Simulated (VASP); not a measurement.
Crystal: La2AgS4.

```xyz
7
Lattice="0.0000 4.6718 4.6718 4.6718 0.0000 4.6718 4.6718 4.6718 0.0000" Properties=species:S:1:pos:R:3 pbc="T T T"
La    0.0000    0.0000    0.0000
La    2.3359    2.3359    2.3359
Ag    4.6718    4.6718    4.6718
S     7.6969    7.6969    7.6969
S     6.3183    6.3183    7.6969
S     6.3183    7.6969    6.3183
S     7.6969    6.3183    6.3183
```

The cell was generated, and may not be a known phase.

| Property | Result |
| --- | --- |
| Program | VASP 6.6.1 |
| Task | relaxation of cell and atoms |
| Functional | PBE |
| Potentials or basis | VASP PAW PBE potentials, release 64 (La, Ag, S) |
| Cutoff | 600 eV |
| k mesh | 4 × 4 × 4 |
| Occupations | gaussian, width 0.1 eV |
| Spin | no spin polarisation |

At the start: pressure 11.4 GPa; volume 29.13 Å³/atom.

**Question.** Where does the relaxation end?

**Answer.** Over 8 steps the energy falls by 1149.9 meV/atom and the volume is 31.87 Å³/atom (+9.4 %); space group F-43m (No. 216, to 0.1 Å) before and after.

The path:
```
step  energy change (eV)  largest force (eV/Å)  pressure (GPa)  volume (Å³)
   1              0.0000               14.2324           11.37       203.93
   2             -5.7170                3.5089            1.54       271.20
   3             -7.9696                0.4108           -1.72       235.89
   4             -7.9729                0.2272           -1.69       237.23
   5             -8.0406                0.1908           -0.29       226.70
   6             -8.0408                0.2219           -0.17       226.03
   7             -8.0479                0.1034           -0.07       224.41
   8             -8.0496                0.0024            0.03       223.08
```

Final structure:
```
CELL_PARAMETERS angstrom
0.00000 4.81371 4.81371
4.81371 0.00000 4.81371
4.81371 4.81371 0.00000
ATOMIC_POSITIONS crystal
La 0.00000 0.00000 0.00000
La 0.25000 0.25000 0.25000
Ag 0.50000 0.50000 0.50000
S 0.84755 0.84755 0.84755
S 0.84755 0.84755 0.45735
S 0.84755 0.45735 0.84755
S 0.45735 0.84755 0.84755
```

Caveat: an odd number of electrons without spin polarisation forces a metal; a magnetic or distorted state may lie lower.

The PBE cell relaxation behind this (7 atoms in its input) took 22 min of wall time on one MPI rank of virtual AMD Turin. Launch command: `mpirun -np 1 vasp_std > vasp.out`. The host was shared, so the time is rough.
